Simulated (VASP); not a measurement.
# MgO2: single point with LDA

The system is MgO2.

```
Mg O
1.0
     1.36405    0.78753    3.49398
    -1.36405    0.78753    3.49398
     0.00000   -1.57507    3.49398
Mg O
1 2
Direct
  0.00000 0.00000 0.00000
  0.42879 0.42879 0.42879
  0.57121 0.57121 0.57121
```

```yaml
Program: VASP 6.6.1
Task: single point
Functional: LDA
Potentials_or_basis: VASP PAW LDA potentials, release 64 (Mg, O)
Cutoff: 600 eV
k_mesh: 12 × 12 × 12, shifted
Occupations: gaussian, width 0.05 eV
Spin: no spin polarisation
Dipole_correction: no
Further_INCAR_settings: ALGO = Normal; EDIFF = 1e-06; NBANDS = 14
```

* Pressure: 50.4 GPa
* Largest force: 3.523 eV/Å
* Band gap on the k mesh: 1.27 eV

Forces on the atoms (eV/Å):
```
Mg   0.000  0.000  0.000
O    0.000  0.000  3.523
O    0.000  0.000 -3.523
```

Stress tensor (GPa, compression positive):
```
73.33  0.00  0.00
 0.00 73.33  0.00
 0.00  0.00  4.62
```

Levels at points of the mesh, in eV from the valence-band top:
```tsv
k point	band 4	band 5	band 6	band 7	band 8	band 9	band 10	band 11
(0.04, 0.04, 0.04)	-3.01	-3.01	-0.98	-0.98	4.21	7.61	13.63	15.14
```

Run time: 52 s on 1 thread of Intel Xeon 8481C, on a shared host, peak memory 0.2 GiB.

Caveat: the stress differs along the axes, from 5 to 73 GPa; a shifted mesh leaves out Γ, where band edges can lie; forces of over 1 eV/Å act on the atoms, so gaps and moduli don't describe the material at rest. A k mesh can miss the band edges.
